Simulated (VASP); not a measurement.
# Si (Cmme) in VASP: single point with PBE

Aim: the single point of Si with PBE.

Program: VASP 6.6.1. These are calculated values, not measurements. Logs are shortened: lines on timing, memory, paths and dates and some standing lists are left out, and cuts for length are marked.

**1. The cell of the first run**

It takes space group Cmme (No. 67, orthorhombic). Conventional cell: a = 4.080 Å, b = 7.166 Å, c = 3.863 Å, α = 90.00°, β = 90.00°, γ = 90.00°. Si (site symmetry mm2) has 10 Si at 2.26 to 3.07 Å within 3.1 Å. Within 2.7 Å of Si (site symmetry 2/m) lie 4 Si at 2.04 to 2.26 Å.

The cell was generated, and may not be a known phase.

**2. Single point, PBE**

INCAR

```
PREC     = Accurate       # precision mode
ENCUT    = 500            # plane-wave cutoff, eV
EDIFF    = 1E-6           # SCF threshold, eV
ISMEAR   = 0              # smearing method
SIGMA    = 0.1            # smearing width, eV
LREAL    = False          # projectors in reciprocal space
LASPH    = True           # aspherical terms in the spheres
NELM     = 120            # most SCF steps
ALGO     = Normal         # electronic algorithm
ISIF     = 2              # what is computed and relaxed
LWAVE    = False          # write WAVECAR
LCHARG   = False          # write CHGCAR
GGA      = PE             # functional
NBANDS   = 16             # bands
GGA_COMPAT= False
```

KPOINTS

```
regular mesh
0
Gamma
  6 6 4
```

POSCAR

```
Si
1.0
    2.0400052900     -3.5828101500      0.0000000000
    2.0400052900      3.5828101500      0.0000000000
    0.0000000000      0.0000000000      3.8632169500
Si
4
Direct
    0.7500000000      0.2500000000      0.3554073800
    0.2500000000      0.7500000000      0.6445926200
    0.0000000000      0.0000000000      0.0000000000
    0.5000000000      0.5000000000      0.0000000000
```

Potentials or basis: VASP PAW PBE potentials, release 64 (Si).

Run with:

```console
$ cat potpaw_PBE.64/Si/POTCAR > POTCAR
$ mpirun -np 1 vasp_std > vasp.out
```

OUTCAR:

```text
PREC = Accurate
   ENCUT = 500
   EDIFF = 1E-6
   ISMEAR = 0
   LREAL = False
   LASPH = True
   NELM = 120
   ISIF = 2
   GGA = PE

 ion  position               nearest neighbor table
   1  0.750  0.250  0.355-   3 2.26   4 2.26   2 2.33   2 2.33   4 3.04   4 3.04   3 3.04   3 3.04
                             3 3.07   4 3.07
   2  0.250  0.750  0.645-   3 2.26   4 2.26   1 2.33   1 2.33   3 3.04   3 3.04   4 3.04   4 3.04
                             4 3.07   3 3.07
   3  0.000  0.000  0.000-   4 2.04   4 2.04   1 2.26   2 2.26   1 3.04   1 3.04   2 3.04   2 3.04
                             1 3.07   2 3.07
   4  0.500  0.500  0.000-   3 2.04   3 2.04   1 2.26   2 2.26   2 3.04   2 3.04   1 3.04   1 3.04
                             1 3.07   2 3.07

  LATTYP: Found a base centered orthorhombic cell.
 ALAT       =     4.0800105800
 B/A-ratio  =     1.7562749310
 C/A-ratio  =     0.9468644442

  Lattice vectors:

 A1 = (   2.0400052900,  -3.5828101500,   0.0000000000)
 A2 = (   2.0400052900,   3.5828101500,   0.0000000000)
 A3 = (   0.0000000000,   0.0000000000,   3.8632169500)

Analysis of symmetry for initial positions (statically):
=====================================================================
 Subroutine PRICEL returns:
 Original cell was already a primitive cell.

 Routine SETGRP: Setting up the symmetry group for a
 base centered orthorhombic supercell.

 Subroutine GETGRP returns: Found  8 space group operations
 (whereof  4 operations were pure point group operations)
 out of a pool of  8 trial point group operations.

The static configuration has the point symmetry C_2h.
 The point group associated with its full space group is D_2h.

Analysis of symmetry for dynamics (positions and initial velocities):
=====================================================================
 Subroutine PRICEL returns:
 Original cell was already a primitive cell.

 Routine SETGRP: Setting up the symmetry group for a
 base centered orthorhombic supercell.

 Subroutine GETGRP returns: Found  8 space group operations
 (whereof  4 operations were pure point group operations)
 out of a pool of  8 trial point group operations.

The dynamic configuration has the point symmetry C_2h.
 The point group associated with its full space group is D_2h.

 Subroutine INISYM returns: Found  8 space group operations
 (whereof  4 operations are pure point group operations),
 and found     1 'primitive' translations

----------------------------------------------------------------------------------------

[... 95 lines left out ...]
   NELM   =    120;   NELMIN=  2; NELMDL= -5     # of ELM steps
   EDIFF  = 0.1E-05   stopping-criterion for ELM
   LREAL  =      F    real-space projection
   EDIFFG = 0.1E-04   stopping-criterion for IOM
   NSW    =      0    number of steps for IOM
   IBRION =     -1    ionic relax: 0-MD 1-quasi-New 2-CG
   NFREE  =      0    steps in history (QN), initial steepest desc. (CG)
   ISIF   =      2    stress and relaxation
   ISYM   =      2    0-nonsym 1-usesym 2-fastsym
   POTIM  = 0.5000    time-step for ionic-motion
   TEBEG  =    0.0;   TEEND  =   0.0 temperature during run
   PSTRESS=    0.0 pullay stress
   NELECT =      16.0000    total number of electrons
   NUPDOWN=      -1.0000    fix difference up-down
   EMIN   =  10.00;   EMAX   =-10.00  energy-range for DOS
   EFERMI =   0.00;   METHOD = LEGACY
   ISMEAR =     0;   SIGMA  =   0.10  broadening in eV -4-tet -1-fermi 0-gaus
   EFERMI_NEDOS =   21; number of points for ismear=-14 and -15
   IALGO  =     38    algorithm
   IMIX   =      4    mixing-type and parameters
     AMIX     =   0.40;   BMIX     =  1.00
     AMIX_MAG =   1.60;   BMIX_MAG =  1.00
  volume/ion in A,a.u.               =      14.12        95.27
  Fermi-wavevector in a.u.,A,eV,Ry     =   1.075235  2.031900 15.730111  1.156131
  Thomas-Fermi vector in A             =   2.211086
   LORBIT       =      0    0 simple, 1 ext, 2 COOP (PROOUT), +10 PAW based schemes
   GGA     = PE    functional components
   LHFCALC =     F    Hartree Fock is set to
   AEXX    =    0.0000 exact exchange contribution
   IVDW    =     0    specifies the selected vdW correction
   LEPSILON=     F    determine dielectric tensor
   LRPA    =     F    only Hartree local field effects (RPA)
 non-spin polarized calculation
 Gauss-broadening in eV      SIGMA  =   0.10
  energy-cutoff  :      500.00
  volume of cell :       56.47
 maximum number of plane-waves:      1455
   NGX = 15   NGY = 15   NGZ = 15

 number of electron      16.0000000 magnetization

 Free energy of the ion-electron system (eV)
  ---------------------------------------------------
  ext. energy  EPLUGINS =         0.00000000
  ---------------------------------------------------
  free energy    TOTEN  =       -17.38112139 eV

  energy without entropy =      -17.36558093  energy(sigma->0) =      -17.37335116

 E-fermi :  10.0302     XC(G=0): -11.0862

 val. band max:       10.0301824483   @ k =   0.3333   0.1667   0.2500
 cond. band min:      10.0628677593   @ k =   0.3333   0.3333   0.0000
 fundamental gap:      0.0326853110
 Fermi energy:        10.0302411903

 k-point     1 :       0.0000    0.0000    0.0000
  band No.  band energies     occupation
      1      -4.7235      2.00000
      2       3.7231      2.00000
      3       3.9464      2.00000
      4       4.8734      2.00000
      5       5.3799      2.00000
      6       6.3386      2.00000
[... 433 lines left out ...]
      3       1.4867      2.00000
      4       3.3847      2.00000
      5       4.9426      2.00000
      6       6.4402      2.00000
[... 8 lines left out ...]
     15      17.0803      0.00000
     16      18.2452      0.00000

 [... further k-points ...]
[... 5 lines left out ...]
  --------------------------------------------------------------------------------------
  -------------------------------------------------------------------------------------
  Total       23.9684505      9.0498253      6.3621593      0.0000000      0.0000000      0.0000000
  in kB      680.0116575    256.7536318    180.5015524      0.0000000      0.0000000      0.0000000
  external PRESSURE =     372.4222806 kB  Pullay stress =       0.0000000 kB

 VOLUME and BASIS-vectors are now :
 -----------------------------------------------------------------------------
  energy-cutoff  :      500.00
  volume of cell :       56.47
      direct lattice vectors                 reciprocal lattice vectors
     2.040005290 -3.582810150  0.000000000     0.245097404 -0.139555259  0.000000000
     2.040005290  3.582810150  0.000000000     0.245097404  0.139555259  0.000000000
     0.000000000  0.000000000  3.863216950     0.000000000  0.000000000  0.258851629

 POSITION                                       TOTAL-FORCE (eV/Angst)
 -----------------------------------------------------------------------------------
      2.04001     -1.79141      1.37302        -0.000000      0.000000      1.596238
      2.04001      1.79141      2.49020         0.000000      0.000000     -1.596238
      0.00000      0.00000      0.00000         0.000000      0.000000      0.000000
      2.04001      0.00000      0.00000         0.000000     -0.000000      0.000000
 -----------------------------------------------------------------------------------
    total drift:                               -0.000000     -0.000000      0.000000

  FREE ENERGIE OF THE ION-ELECTRON SYSTEM (eV)
  ---------------------------------------------------
  free  energy   TOTEN  =       -17.3811213854 eV

  energy  without entropy=      -17.3655809253  energy(sigma->0) =      -17.37335116
```

Run time: 16 s. Hardware: 1 thread of Intel Xeon 8481C, shared host; peak memory 0.17 GiB.

What came out:

```yaml
Free_energy: -17.3811 eV
Pressure: 37.2 GPa
Largest_force: 1.596 eV/Å
Band_gap_on_the_k_mesh: zero (bands 8 and 9 overlap by 1.89 eV)
```

Forces in eV/Å, atoms in the order of the input:
```
Si   0.000  0.000  1.596
Si   0.000  0.000 -1.596
Si   0.000  0.000  0.000
Si   0.000  0.000  0.000
```

Levels at points of the mesh, in eV from the Fermi level:
| k point | band 4 | band 5 | band 6 | band 7 | band 8 | band 9 | band 10 | band 11 | band 12 | band 13 |
| --- | --- | --- | --- | --- | --- | --- | --- | --- | --- | --- |
| (0.00, 0.00, 0.00) | -5.16 | -4.65 | -3.69 | -3.42 | -1.98 | -1.02 | 4.49 | 4.49 | 4.95 | 5.11 |
| (0.50, 0.00, 0.00) | -6.95 | -3.07 | -3.07 | -1.33 | -1.33 | 1.26 | 1.26 | 3.87 | 3.87 | 5.50 |
| (0.50, 0.50, 0.00) | -6.39 | -3.46 | -3.11 | -1.10 | -0.79 | -0.51 | 3.07 | 3.25 | 3.38 | 4.48 |
| (0.00, 0.00, 0.50) | -3.57 | -2.78 | -2.39 | -1.75 | -1.38 | -0.12 | -0.05 | 0.32 | 0.46 | 0.82 |
| (0.50, 0.00, 0.50) | -8.61 | -4.69 | -4.69 | -2.79 | -2.79 | 3.49 | 3.49 | 6.15 | 6.15 | 7.33 |
| (0.50, 0.50, 0.50) | -7.42 | -5.70 | -4.04 | -3.48 | -2.26 | 4.11 | 5.07 | 5.84 | 5.86 | 6.86 |

Caveat: the k points lie up to 0.41 Å⁻¹ apart, too coarse for converged energies and pressures of a metal; forces of over 1 eV/Å act on the atoms, so gaps and moduli don't describe the material at rest.

The gap in the log of VASP goes by the Fermi energy; the results here count the filled bands.